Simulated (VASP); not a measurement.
Write the native input for VASP 6.6.1 that does the following.

```
Task                   : single point
Functional             : LDA
Potentials or basis    : VASP PAW LDA potentials, release 64 (Sn_d, O)
Cutoff                 : 520 eV
k mesh                 : 12 × 12 × 1
Occupations            : fermi-dirac, width 0.02 eV
Spin                   : no spin polarisation
Dipole correction      : yes
Further INCAR settings : ALGO = Normal; EDIFF = 1e-06; NBANDS = 20
```

The structure of SnO2 lies in POSCAR:

```
SnO2
1.0
    3.0395895492      0.0000000000      0.0000000000
   -1.5197947746      2.6323617667      0.0000000000
    0.0000000000      0.0000000000     28.8864204808
Sn O
1 2
Direct
    0.3333333333      0.6666666667      0.3115650832
    0.6666666667      0.3333333333      0.3533989786
    0.6666666667      0.3333333333      0.2697311878
```

One way to write it, as run:

INCAR

```
SYSTEM = SnO2
PREC     = Accurate       ! precision mode
ENCUT    = 520            ! plane-wave cutoff, eV
EDIFF    = 1E-6           ! SCF threshold, eV
ISMEAR   = -1             ! smearing method
SIGMA    = 0.02           ! smearing width, eV
LREAL    = .FALSE.        ! projectors in reciprocal space
LASPH    = .TRUE.         ! aspherical terms in the spheres
NELM     = 80             ! most SCF steps
ALGO     = Normal         ! electronic algorithm
ISIF     = 2              ! what is computed and relaxed
LWAVE    = .FALSE.        ! write WAVECAR
LCHARG   = .FALSE.        ! write CHGCAR
LDIPOL   = .TRUE.       
IDIPOL   = 3            
DIPOL    = 0.5 0.5 0.312
GGA      = CA             ! functional
NBANDS   = 20             ! bands
```

KPOINTS

```
Automatic mesh
0
G
  12 12 1
  0 0 0
```

Potentials or basis: VASP PAW LDA potentials, release 64 (Sn_d, O).

Command:

```bash
$ cat potpaw_LDA.64/Sn_d/POTCAR potpaw_LDA.64/O/POTCAR > POTCAR
$ mpirun -np 1 vasp_std > vasp.out
```

It gave:

The largest force is 0.092 eV/Å. The band gap on the k mesh is 0.63 eV, indirect (least direct gap 1.40 eV).

Caveat: spin-orbit coupling is left out, which moves the levels of the heavy elements.

It took 72 s on 1 thread of AMD EPYC 9R45 96-Core Processor (Zen 5), with other jobs on the host, peak memory 0.27 GiB.
